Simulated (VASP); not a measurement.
Crystal: RbPrSn.

```
Rb Pr Sn
1.0
     4.74990   -0.06683   -0.04219
    -0.06683    4.71149    0.01963
    -0.17352    0.08074   19.43266
Rb Pr Sn
4 4 4
Cartesian
  -0.0751 0.0075 -0.0665
  -0.1459 0.0820 9.6980
  2.3709 2.3257 0.0558
  2.2588 2.3975 9.5711
  2.2561 4.6860 6.0242
  2.3043 4.7304 15.8333
  4.6467 2.2717 3.6376
  4.5357 2.4071 13.4004
  2.2575 4.6990 2.9219
  2.2658 4.6978 12.7004
  4.6753 2.3188 6.7369
  4.5639 2.2928 16.4923
```

```yaml
Program: VASP 6.6.1
Task: relaxation of cell and atoms
Functional: PBE
Potentials_or_basis: VASP PAW PBE potentials, release 64 (Rb_sv, Pr_3, Sn_d), 4f in core
Cutoff: 500 eV
k_mesh: 4 × 4 × 1
Occupations: gaussian, width 0.2 eV
Spin: no spin polarisation
```

At the start: pressure 1.1 GPa; volume 36.23 Å³/atom.

Q: How do energy, volume and symmetry change on relaxing?

A: Over 16 steps the energy falls by 16.1 meV/atom and the volume is 37.15 Å³/atom (+2.5 %); space group P1 (No. 1, to 0.1 Å) before, P4_2/nmc (No. 137, to 0.1 Å).

The path:
```
step  energy change (eV)  largest force (eV/Å)  pressure (GPa)  volume (Å³)
   1              0.0000                0.5635            1.12       434.76
   2             -0.1164                0.3326           -0.20       450.79
   3             -0.1184                0.3159           -0.38       453.22
   4             -0.1504                0.2333           -0.22       450.25
   5             -0.1721                0.1222            0.13       444.74
   6             -0.1816                0.0866            0.01       445.99
   7             -0.1836                0.1091           -0.06       446.84
   8             -0.1865                0.0754            0.03       445.47
   9             -0.1870                0.0575            0.09       444.61
  10             -0.1891                0.0405            0.01       445.84
  11             -0.1895                0.0413           -0.06       446.76
  12             -0.1910                0.0377           -0.01       446.06
  13             -0.1914                0.0424            0.02       445.60
  14             -0.1920                0.0336           -0.01       445.91
  15             -0.1925                0.0280           -0.05       446.44
  16             -0.1929                0.0233           -0.01       445.83
```

Final structure:
```yaml
crystal:
  lattice:
    - [4.76921, 0.00182, -0.00550]
    - [0.00135, 4.76659, 0.00038]
    - [-0.02090, -0.00103, 19.61156]
  atoms:
    - { symbol: Rb, position: [0.99840, 0.99824, 0.99823] }
    - { symbol: Rb, position: [0.99956, 0.00336, 0.50225] }
    - { symbol: Rb, position: [0.49884, 0.49849, 0.00188] }
    - { symbol: Rb, position: [0.49869, 0.50406, 0.49830] }
    - { symbol: Pr, position: [0.49733, 0.99982, 0.31206] }
    - { symbol: Pr, position: [0.50567, 0.99826, 0.81200] }
    - { symbol: Pr, position: [0.99609, 0.49908, 0.18768] }
    - { symbol: Pr, position: [0.00392, 0.50030, 0.68773] }
    - { symbol: Sn, position: [0.49565, 0.99862, 0.15080] }
    - { symbol: Sn, position: [0.50279, 0.00118, 0.65088] }
    - { symbol: Sn, position: [0.99795, 0.50017, 0.34899] }
    - { symbol: Sn, position: [0.00512, 0.49842, 0.84920] }
```

The PBE cell relaxation behind this (12 atoms in its input) needed 54 min on one MPI rank of Intel Xeon 6975P-C (Granite Rapids). The command was `mpirun -np 1 vasp_std > vasp.out`. The host was shared, so the time is rough.
